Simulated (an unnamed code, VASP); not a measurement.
BaTiO3: VASP beside the unnamed code

INCAR

```
PREC     = Accurate       # precision mode
ENCUT    = 1340           # plane-wave cutoff, eV
EDIFF    = 1E-6           # SCF threshold, eV
ISMEAR   = 0              # smearing method
SIGMA    = 0.05           # smearing width, eV
LREAL    = F              # projectors in reciprocal space
LASPH    = T              # aspherical terms in the spheres
NELM     = 120            # most SCF steps
ALGO     = Normal         # electronic algorithm
ISIF     = 2              # what is computed and relaxed
LWAVE    = F              # write WAVECAR
LCHARG   = F              # write CHGCAR
GGA      = PE             # functional
NBANDS   = 28             # bands
GGA_COMPAT= F
```

File KPOINTS:

```
regular mesh
0
Gamma
  8 8 6
```

The input POSCAR:

```
BaTiO3
1.0
    4.1049142711      0.0000000000      0.0000000000
    0.0000000000      4.1049142711      0.0000000000
    0.0000000000      0.0000000000      4.2018072460
Ba Ti O
1 1 3
Direct
    0.0000000000      0.0000000000      0.9863187693
    0.5000000000      0.5000000000      0.4690806688
    0.5000000000      0.5000000000      0.0378497747
    0.5000000000      0.0000000000      0.5173753936
    0.0000000000      0.5000000000      0.5173753936
```

Input for the unnamed code:

```yaml
crystal:
  lattice:
    - [4.1049142711, 0.0, 0.0]
    - [0.0, 4.1049142711, 0.0]
    - [0.0, 0.0, 4.201807246]
  atoms:
    - { symbol: Ba, position: [0.0, 0.0, 0.9863187693] }
    - { symbol: Ti, position: [0.5, 0.5, 0.4690806688] }
    - { symbol: O, position: [0.5, 0.5, 0.0378497747] }
    - { symbol: O, position: [0.5, 0.0, 0.5173753936] }
    - { symbol: O, position: [0.0, 0.5, 0.5173753936] }
basis:
  ecutwfc: 420
kpoints:
  mp_grid: { grid: [8, 8, 6] }
hamiltonian:
  xc: pbe
scf:
  occupations: { method: gaussian, width: 0.05 }
output:
  forces: true
  stress: true
  eigenvalues: true
```

Change from the starting cell: strain +0.030 along x and y, +0.000 along z, atoms carried along.

Alike in both runs: task single point; functional PBE; k mesh 8 × 8 × 6; occupations gaussian, width 0.05 eV; no spin polarisation.

|  | VASP | unnamed code |
| --- | --- | --- |
| version | VASP 6.6.1 | unnamed code |
| potentials or method | VASP PAW PBE potentials, release 64 (Ba_sv, Ti_sv, O_h) | scalar-relativistic, plane waves, PAW |
| plane-wave cutoff (eV) | 1340 | 420 |
| valence electrons in the cell | 40 | 40 |

|  | VASP | unnamed code | unnamed code less VASP |
| --- | --- | --- | --- |
| gap on the k mesh at the Fermi level (eV) | 1.68 | 1.73 | +0.049 |
| least direct gap on the mesh (eV) | 2.19 | 2.22 | +0.032 |
| pressure (GPa) | -6.8 | -7.9 | -1.11 |
| traceless stress, the component that is largest in VASP (GPa) | 2.86 | 2.80 | -0.066 |
| rms of the force components (eV/Å) | 0.066 | 0.083 | +0.0172 |

Atom by atom the forces differ by 0.025 eV/Å (rms over components). With one functional, cell and mesh, what is left measures potentials, basis and numerics.

Spin-orbit coupling is off throughout.

Run times:

- unnamed code: 4.8 s of wall time on 2 threads of an Arm Neoverse V2, started by `dft run input.yaml --threads 2 --pin off --max-ram 5120MiB --backend cpu --events-out ev --progress --plain --runs-dir out`.

Each time is that of a single run on a host shared with other jobs, which can slow it. A time includes anything else that the run computed. The unnamed code was a development build.
